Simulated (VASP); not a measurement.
# PbS (Fm-3m) in VASP: a series of runs

PbS is run at these levels: PBE; tasks: single point.

Everything below comes from runs of VASP 6.6.1. Logs are shortened: lines on timing, memory, paths and dates and some standing lists are left out, and cuts for length are marked.

## (1) The cell of the first run

Symmetry: Fm-3m, No. 225, cubic system. The conventional cell has a = 6.009 Å, b = 6.009 Å, c = 6.009 Å, α = 90.00°, β = 90.00°, γ = 90.00°. Within 4.0 Å of Pb (site symmetry m-3m) lie 6 S at 3.00 Å. S (site symmetry m-3m) has 6 Pb at 3.00 Å within 4.0 Å.

## (2) Single point, PBE

Contents of INCAR:

```
PREC = Accurate
ENCUT = 500
EDIFF = 1E-6
ISMEAR = 0
SIGMA = 0.02
LREAL = F
LASPH = T
NELM = 120
ALGO = Normal
ISIF = 2
LWAVE = F
LCHARG = F
GGA = PE
NBANDS = 17
GGA_COMPAT = F
```

Contents of KPOINTS:

```
Automatic mesh
0
Gamma
  10 10 10
```

Contents of POSCAR:

```
PbS
1.0
    0.0000000000      3.0044370250      3.0044370250
    3.0044370250      0.0000000000      3.0044370250
    3.0044370250      3.0044370250      0.0000000000
Pb S
1 1
Direct
    0.0000000000      0.0000000000      0.0000000000
    0.5000000000      0.5000000000      0.5000000000
```

Potentials or basis: VASP PAW PBE potentials, release 64 (Pb_d, S).

Command:

```
$ cat potpaw_PBE.64/Pb_d/POTCAR potpaw_PBE.64/S/POTCAR > POTCAR
$ mpirun -np 1 vasp_std > vasp.out
```

OUTCAR:

```text
PREC = Accurate
   ENCUT = 500
   EDIFF = 1E-6
   ISMEAR = 0
   LREAL = F
   LASPH = T
   NELM = 120
   ISIF = 2
   GGA = PE

 ion  position               nearest neighbor table
   1  0.000  0.000  0.000-   2 3.00   2 3.00   2 3.00   2 3.00   2 3.00   2 3.00
   2  0.500  0.500  0.500-   1 3.00   1 3.00   1 3.00   1 3.00   1 3.00   1 3.00

  LATTYP: Found a face centered cubic cell.
 ALAT       =     6.0088740500

  Lattice vectors:

 A1 = (   0.0000000000,   3.0044370250,   3.0044370250)
 A2 = (   3.0044370250,   0.0000000000,   3.0044370250)
 A3 = (   3.0044370250,   3.0044370250,   0.0000000000)

Analysis of symmetry for initial positions (statically):
=====================================================================
 Subroutine PRICEL returns:
 Original cell was already a primitive cell.

 Routine SETGRP: Setting up the symmetry group for a
 face centered cubic supercell.

 Subroutine GETGRP returns: Found 48 space group operations
 (whereof 48 operations were pure point group operations)
 out of a pool of 48 trial point group operations.

The static configuration has the point symmetry O_h .

Analysis of symmetry for dynamics (positions and initial velocities):
=====================================================================
 Subroutine PRICEL returns:
 Original cell was already a primitive cell.

 Routine SETGRP: Setting up the symmetry group for a
 face centered cubic supercell.

 Subroutine GETGRP returns: Found 48 space group operations
 (whereof 48 operations were pure point group operations)
 out of a pool of 48 trial point group operations.

The dynamic configuration has the point symmetry O_h .

 Subroutine INISYM returns: Found 48 space group operations
 (whereof 48 operations are pure point group operations),
 and found     1 'primitive' translations

----------------------------------------------------------------------------------------

                                     Primitive cell

  volume of cell :      54.2400

  direct lattice vectors                    reciprocal lattice vectors
     0.000000000  3.004437025  3.004437025    -0.166420529  0.166420529  0.166420529
     3.004437025  0.000000000  3.004437025     0.166420529 -0.166420529  0.166420529
     3.004437025  3.004437025  0.000000000     0.166420529  0.166420529 -0.166420529

  length of vectors
     4.248915588  4.248915588  4.248915588     0.288248812  0.288248812  0.288248812

  position of ions in fractional coordinates (direct lattice)
     0.000000000  0.000000000  0.000000000
     0.500000000  0.500000000  0.500000000

  ion indices of the primitive-cell ions
   primitive index   ion index
                 1           1
                 2           2

----------------------------------------------------------------------------------------

 KPOINTS: Automatic mesh

Automatic generation of k-mesh.
 Grid dimensions read from file:
 generate k-points for:   10   10   10

 Generating k-lattice:

  Cartesian coordinates                     Fractional coordinates (reciprocal lattice)
    -0.016642053  0.016642053  0.016642053     0.100000000  0.000000000  0.000000000
     0.016642053 -0.016642053  0.016642053     0.000000000  0.100000000  0.000000000
     0.016642053  0.016642053 -0.016642053     0.000000000  0.000000000  0.100000000

  Length of vectors
     0.028824881  0.028824881  0.028824881

  Shift w.r.t. Gamma in fractional coordinates (k-lattice)
     0.000000000  0.000000000  0.000000000

 Subroutine IBZKPT returns following result:
 ===========================================

 Found     47 irreducible k-points:

 Following reciprocal coordinates:
            Coordinates               Weight
  0.000000  0.000000  0.000000      1.000000
  0.100000  0.000000  0.000000      8.000000
  0.200000  0.000000  0.000000      8.000000
  0.300000  0.000000  0.000000      8.000000
  0.400000  0.000000  0.000000      8.000000
  0.500000  0.000000  0.000000      4.000000
[... 16 lines left out ...]
  0.300000  0.300000  0.000000      6.000000
  0.400000  0.300000  0.000000     24.000000
 [... further k-points ...]
   k-points           NKPTS =     47   k-points in BZ     NKDIM =     47   number of bands    NBANDS=     17
   number of dos      NEDOS =    301   number of ions     NIONS =      2
   total plane-waves  NPLWV =  32768
   dimension x,y,z NGX =    32 NGY =   32 NGZ =   32
   dimension x,y,z NGXF=    64 NGYF=   64 NGZF=   64
   ions per type =               1   1
   NGX,Y,Z   is equivalent  to a cutoff of  12.52, 12.52, 12.52 a.u.
   NGXF,Y,Z  is equivalent  to a cutoff of  25.04, 25.04, 25.04 a.u.
 SYSTEM =  unknown system
   PREC   = accura    normal or accurate (medium, high low for compatibility)
   ISTART =      0    job   : 0-new  1-cont  2-samecut
   ICHARG =      2    charge: 1-file 2-atom 10-const
   ISPIN  =      1    spin polarized calculation?
   LNONCOLLINEAR =      F non collinear calculations
   LSORBIT =      F    spin-orbit coupling
   LASPH  =      T    aspherical Exc in radial PAW
   ENCUT  =  500.0 eV  36.75 Ry    6.06 a.u.   7.75  7.75  7.75*2*pi/ulx,y,z
   NELM   =    120;   NELMIN=  2; NELMDL= -5     # of ELM steps
   EDIFF  = 0.1E-05   stopping-criterion for ELM
   LREAL  =      F    real-space projection
   EDIFFG = 0.1E-04   stopping-criterion for IOM
   NSW    =      0    number of steps for IOM
   IBRION =     -1    ionic relax: 0-MD 1-quasi-New 2-CG
   NFREE  =      0    steps in history (QN), initial steepest desc. (CG)
   ISIF   =      2    stress and relaxation
   ISYM   =      2    0-nonsym 1-usesym 2-fastsym
   POTIM  = 0.5000    time-step for ionic-motion
   TEBEG  =    0.0;   TEEND  =   0.0 temperature during run
   PSTRESS=    0.0 pullay stress
   NELECT =      20.0000    total number of electrons
   NUPDOWN=      -1.0000    fix difference up-down
   EMIN   =  10.00;   EMAX   =-10.00  energy-range for DOS
   EFERMI =   0.00;   METHOD = LEGACY
   ISMEAR =     0;   SIGMA  =   0.02  broadening in eV -4-tet -1-fermi 0-gaus
   EFERMI_NEDOS =   21; number of points for ismear=-14 and -15
   IALGO  =     38    algorithm
   IMIX   =      4    mixing-type and parameters
     AMIX     =   0.40;   BMIX     =  1.00
     AMIX_MAG =   1.60;   BMIX_MAG =  1.00
  volume/ion in A,a.u.               =      27.12       183.01
  Fermi-wavevector in a.u.,A,eV,Ry     =   1.173938  2.218421 18.750594  1.378130
  Thomas-Fermi vector in A             =   2.310343
   LORBIT       =      0    0 simple, 1 ext, 2 COOP (PROOUT), +10 PAW based schemes
   GGA     = PE    functional components
   LHFCALC =     F    Hartree Fock is set to
   AEXX    =    0.0000 exact exchange contribution
   IVDW    =     0    specifies the selected vdW correction
   LEPSILON=     F    determine dielectric tensor
   LRPA    =     F    only Hartree local field effects (RPA)
 non-spin polarized calculation
 Gauss-broadening in eV      SIGMA  =   0.02
  energy-cutoff  :      500.00
  volume of cell :       54.24
 maximum number of plane-waves:      1411
   NGX = 15   NGY = 15   NGZ = 15

 number of electron      20.0000003 magnetization

 Free energy of the ion-electron system (eV)
  ---------------------------------------------------
  ext. energy  EPLUGINS =         0.00000000
  ---------------------------------------------------
  free energy    TOTEN  =        -8.76945174 eV

  energy without entropy =       -8.76945174  energy(sigma->0) =       -8.76945174

 E-fermi :   5.4306     XC(G=0):  -9.5005

 val. band max:        5.2817558376   @ k =   0.5000   0.0000   0.0000
 cond. band min:       5.7806150525   @ k =   0.5000   0.0000   0.0000
 fundamental gap:      0.4988592149
 Fermi energy:         5.4306411589

 k-point     1 :       0.0000    0.0000    0.0000
  band No.  band energies     occupation
      1     -11.4463      2.00000
      2     -11.4463      2.00000
      3     -11.4463      2.00000
      4     -11.4289      2.00000
      5     -11.4289      2.00000
      6      -7.9335      2.00000
[... 9 lines left out ...]
     16      12.1480      0.00000
     17      14.0877      0.00000

 k-point     2 :       0.1000    0.0000    0.0000
  band No.  band energies     occupation
      1     -11.4458      2.00000
      2     -11.4441      2.00000
      3     -11.4441      2.00000
      4     -11.4297      2.00000
      5     -11.4297      2.00000
      6      -7.8530      2.00000
[... 9 lines left out ...]
     16      12.3866      0.00000
     17      14.8635      0.00000

 k-point     3 :       0.2000    0.0000    0.0000
  band No.  band energies     occupation
      1     -11.4447      2.00000
      2     -11.4440      2.00000
      3     -11.4440      2.00000
      4     -11.4264      2.00000
      5     -11.4264      2.00000
      6      -7.6230      2.00000
[... 9 lines left out ...]
     16      12.9516      0.00000
     17      16.2960      0.00000

 k-point     4 :       0.3000    0.0000    0.0000
  band No.  band energies     occupation
      1     -11.4500      2.00000
      2     -11.4500      2.00000
      3     -11.4436      2.00000
      4     -11.4161      2.00000
      5     -11.4161      2.00000
      6      -7.2858      2.00000
[... 9 lines left out ...]
     16      13.7862      0.00000
     17      17.4686      0.00000
[... 343 lines left out ...]
      1     -11.4549      2.00000
      2     -11.4433      2.00000
      3     -11.4403      2.00000
      4     -11.4270      2.00000
      5     -11.4152      2.00000
      6      -7.1664      2.00000
[... 9 lines left out ...]
     16      15.1480      0.00000
     17      15.5729      0.00000

 k-point    23 :       0.3000    0.3000    0.0000
  band No.  band energies     occupation
      1     -11.4974      2.00000
      2     -11.4603      2.00000
      3     -11.4143      2.00000
      4     -11.4125      2.00000
      5     -11.4125      2.00000
      6      -7.0520      2.00000
[... 9 lines left out ...]
     16      15.7465      0.00000
     17      16.1626      0.00000

 k-point    24 :       0.4000    0.3000    0.0000
  band No.  band energies     occupation
      1     -11.5140      2.00000
      2     -11.4602      2.00000
      3     -11.4173      2.00000
      4     -11.4070      2.00000
      5     -11.4023      2.00000
      6      -6.7891      2.00000
[... 9 lines left out ...]
     16      16.2435      0.00000
     17      16.9128      0.00000

 [... further k-points ...]

------------------------ aborting loop because EDIFF is reached ----------------------------------------

  FORCE on cell =-STRESS in cart. coord.  units (eV):
  Direction    XX          YY          ZZ          XY          YZ          ZX
  --------------------------------------------------------------------------------------
  -------------------------------------------------------------------------------------
  Total       -0.0223982     -0.0223982     -0.0223982     -0.0000000     -0.0000000      0.0000000
  in kB       -0.6616146     -0.6616146     -0.6616146     -0.0000000     -0.0000000      0.0000000
  external PRESSURE =      -0.6616146 kB  Pullay stress =       0.0000000 kB

 VOLUME and BASIS-vectors are now :
 -----------------------------------------------------------------------------
  energy-cutoff  :      500.00
  volume of cell :       54.24
      direct lattice vectors                 reciprocal lattice vectors
     0.000000000  3.004437025  3.004437025    -0.166420529  0.166420529  0.166420529
     3.004437025  0.000000000  3.004437025     0.166420529 -0.166420529  0.166420529
     3.004437025  3.004437025  0.000000000     0.166420529  0.166420529 -0.166420529

 POSITION                                       TOTAL-FORCE (eV/Angst)
 -----------------------------------------------------------------------------------
      0.00000      0.00000      0.00000        -0.000000     -0.000000     -0.000000
      3.00444      3.00444      3.00444         0.000000      0.000000      0.000000
 -----------------------------------------------------------------------------------
    total drift:                                0.000000     -0.000000     -0.000000

  FREE ENERGIE OF THE ION-ELECTRON SYSTEM (eV)
  ---------------------------------------------------
  free  energy   TOTEN  =        -8.7694517448 eV

  energy  without entropy=       -8.7694517448  energy(sigma->0) =       -8.76945174
```

It took 39 s on 1 thread of AMD EPYC (Zen 4), shared host; peak memory 0.16 GiB.

What came out:

* Free energy: -8.7695 eV
* Pressure: -0.1 GPa
* Band gap on the k mesh: 0.50 eV

Caveat: spin-orbit coupling is left out, which moves the levels of the heavy elements. A k mesh can miss the band edges.

## (3) Single point, PBE

Contents of INCAR:

```
SYSTEM = PbS
PREC = Accurate
ENCUT = 500
EDIFF = 1E-6
ISMEAR = 0
SIGMA = 0.02
LREAL = .False.
LASPH = .True.
NELM = 120
ALGO = Normal
ISIF = 2
LWAVE = .False.
LCHARG = .False.
GGA = PE
NBANDS = 17
GGA_COMPAT = .False.
```

Contents of KPOINTS:

```
regular mesh
0
Gamma
  10 10 10
  0 0 0
```

POSCAR is that of step 2.

Potentials or basis: VASP PAW PBE potentials, release 64 (Pb_d, S).

Command:

```
$ cat potpaw_PBE.64/Pb_d/POTCAR potpaw_PBE.64/S/POTCAR > POTCAR
$ mpirun -np 1 vasp_std > vasp.out
```

It took 19 s on 1 thread of Intel Xeon 8481C, shared host; peak memory 0.19 GiB.

Results (log left out):

- Free energy: -8.7695 eV
- Pressure: -0.1 GPa
- Band gap on the k mesh: 0.50 eV

Levels at points of the mesh, in eV from the valence-band top:
```
           k point  band 6  band 7  band 8  band 9  band 10  band 11  band 12  band 13  band 14  band 15
(0.00, 0.00, 0.00)  -13.22   -6.07   -1.94   -1.94    -1.94     5.14     5.14     5.14     6.87     6.87
(0.50, 0.00, 0.00)  -12.07   -8.59   -1.58   -1.58     0.00     0.50     2.08     2.08     8.65    10.22
(0.50, 0.50, 0.00)  -11.70   -7.11   -4.83   -3.15    -3.15     4.07     5.48     5.57     5.57    11.18
```

Caveat: spin-orbit coupling is left out, which moves the levels of the heavy elements.
